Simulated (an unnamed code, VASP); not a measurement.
# ZnP: VASP beside the unnamed code

```
P Zn
1.0
     0.00000    2.57192    2.57192
     2.57192    0.00000    2.57192
     2.57192    2.57192    0.00000
P Zn
1 1
Cartesian
  0.0000 0.0000 0.0000
  2.5719 2.5719 2.5719
```

Alike in both runs: task single point; functional r2SCAN; k mesh 6 × 6 × 6; no spin polarisation.

```csv
,VASP,unnamed code
version,VASP 6.6.1,unnamed code
potentials or method,"VASP PAW PBE potentials, release 64 (P, Zn), cutoff 550 eV",PAW plane waves
occupations,"fermi-dirac, width 0.1 eV",fermi-dirac
valence electrons in the cell,17,17
```

The unnamed code gave:

```
gap on the k mesh at the Fermi level (eV) : none
pressure (GPa)                            : -5.2
```

Problem. Which values does VASP return?

Solution. gap on the k mesh at the Fermi level (eV): none; pressure (GPa): -5.1.

VASP's potentials were made for PBE, not for r2SCAN. A gap of «none» marks a metal or a gap that the smearing closes.

How long it took:

|  | VASP | unnamed code |
| --- | --- | --- |
| wall time | not given | 2.1 s |
| run on | 1 core | 1 thread |
| processor | AMD EPYC 9R45 (Zen 5) | Arm Neoverse V1 |
| launch command | `mpirun -np 1 vasp_std > vasp.out` | `dft run input.yaml --threads 1 --pin off --max-ram 2560MiB --backend cpu --events-out ev --progress --plain --runs-dir out` |

Each run was timed once on a shared host, so it is rough. A time includes anything else that the run computed. The unnamed code was a development build.
